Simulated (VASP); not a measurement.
**Si: single point with PBE**

Crystal: Si.

```
CELL_PARAMETERS angstrom
-3.15266 3.15266 3.41654
3.15266 -3.15266 3.41654
3.15266 3.15266 -3.41654
ATOMIC_POSITIONS crystal
Si 0.20285 0.20285 0.20285
Si 0.50000 0.00000 0.29715
Si 0.29715 0.50000 0.00000
Si 0.00000 0.29715 0.50000
Si 0.79715 0.79715 0.79715
Si 0.50000 0.00000 0.70285
Si 0.70285 0.50000 0.00000
Si 0.00000 0.70285 0.50000
```

```json
{
  "Program": "VASP 6.6.1",
  "Task": "single point",
  "Functional": "PBE",
  "Potentials or basis": "VASP PAW PBE potentials, release 64 (Si)",
  "Cutoff": "520 eV",
  "k mesh": "10 × 10 × 10",
  "Occupations": "gaussian, width 0.15 eV",
  "Spin": "no spin polarisation",
  "Dipole correction": "no",
  "Further INCAR settings": "ALGO = Normal; EDIFF = 1e-06; NBANDS = 26"
}
```

```yaml
Pressure: 9.6 GPa
Largest_force: 0.803 eV/Å
Band_gap_on_the_k_mesh: zero (bands 16 and 17 overlap by 0.41 eV)
```

Forces on the atoms (eV/Å):
```
Si   0.490 -0.298  0.563
Si  -0.490  0.298  0.563
Si   0.490  0.298 -0.563
Si  -0.490 -0.298 -0.563
Si  -0.490  0.298 -0.563
Si   0.490 -0.298 -0.563
Si  -0.490 -0.298  0.563
Si   0.490  0.298  0.563
```

Stress tensor (GPa, compression positive):
```
13.94  0.00  0.00
 0.00 14.41  0.00
 0.00  0.00  0.48
```

Levels at points of the mesh, in eV from the Fermi level:
| k point | band 12 | band 13 | band 14 | band 15 | band 16 | band 17 | band 18 | band 19 | band 20 | band 21 |
| --- | --- | --- | --- | --- | --- | --- | --- | --- | --- | --- |
| (0.00, 0.00, 0.00) | -4.39 | -4.15 | -2.16 | -1.18 | -0.37 | 0.63 | 2.27 | 2.43 | 3.42 | 4.12 |
| (0.50, 0.00, 0.00) | -2.91 | -2.05 | -2.05 | -0.96 | -0.96 | 0.01 | 0.01 | 2.26 | 2.26 | 2.62 |
| (0.00, 0.50, 0.00) | -2.74 | -2.16 | -2.16 | -1.48 | -1.48 | 0.75 | 0.75 | 2.09 | 2.09 | 2.36 |
| (0.50, 0.50, 0.00) | -2.72 | -2.15 | -2.15 | -1.60 | -1.60 | 0.48 | 0.48 | 1.77 | 1.77 | 1.96 |
| (0.50, 0.50, 0.50) | -2.67 | -2.66 | -0.49 | -0.17 | 0.17 | 0.70 | 2.31 | 2.39 | 2.74 | 3.08 |

Wall time 4 min on 1 thread of AMD EPYC 9R45 96-Core Processor (Zen 5), with other jobs on the host, peak memory 0.5 GiB.

Caveat: the stress differs along the axes, from 0 to 14 GPa; semilocal functionals underestimate gaps, and a narrow one can read as zero.
